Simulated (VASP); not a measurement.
A run of VASP 6.6.1:

INCAR

```
PREC = Accurate
ENCUT = 600
EDIFF = 1E-6
ISMEAR = -1
SIGMA = 0.068
LREAL = False
LASPH = True
NELM = 120
ALGO = Normal
ISIF = 2
LWAVE = False
LCHARG = False
GGA = PS
NBANDS = 46
GGA_COMPAT = False
```

KPOINTS

```
Automatic mesh
0
Gamma
  7 7 7
```

POSCAR

```
Cs2ZnBiC6
1.0
    0.0000000000      4.5414470000      4.5414470000
    4.5414470000      0.0000000000      4.5414470000
    4.5414470000      4.5414470000      0.0000000000
Bi Zn Cs C
1 1 2 6
Direct
    0.0000000000      0.0000000000      0.0000000000
    0.5000000000      0.5000000000      0.5000000000
    0.2500000000      0.2500000000      0.2500000000
    0.7500000000      0.7500000000      0.7500000000
    0.2505500000      0.7494500000      0.2505500000
    0.2505500000      0.7494500000      0.7494500000
    0.7494500000      0.2505500000      0.7494500000
    0.7494500000      0.2505500000      0.2505500000
    0.2505500000      0.2505500000      0.7494500000
    0.7494500000      0.7494500000      0.2505500000
```

Potentials or basis: VASP PAW PBE potentials, release 64 (Bi_d, Zn, Cs_sv, C).

Run with:

```sh
$ cat potpaw_PBE.64/Bi_d/POTCAR potpaw_PBE.64/Zn/POTCAR potpaw_PBE.64/Cs_sv/POTCAR potpaw_PBE.64/C/POTCAR > POTCAR
$ mpirun -np 1 vasp_std > vasp.out
```

Hardware: 1 thread of AMD EPYC 7R13, with other jobs on the host.

**Question.** Estimate the wall time of this run.

**Answer.** It took 11 min on 1 thread of AMD EPYC 7R13, with other jobs on the host, peak memory 0.49 GiB. Counts: scf iterations 15, k points 20.
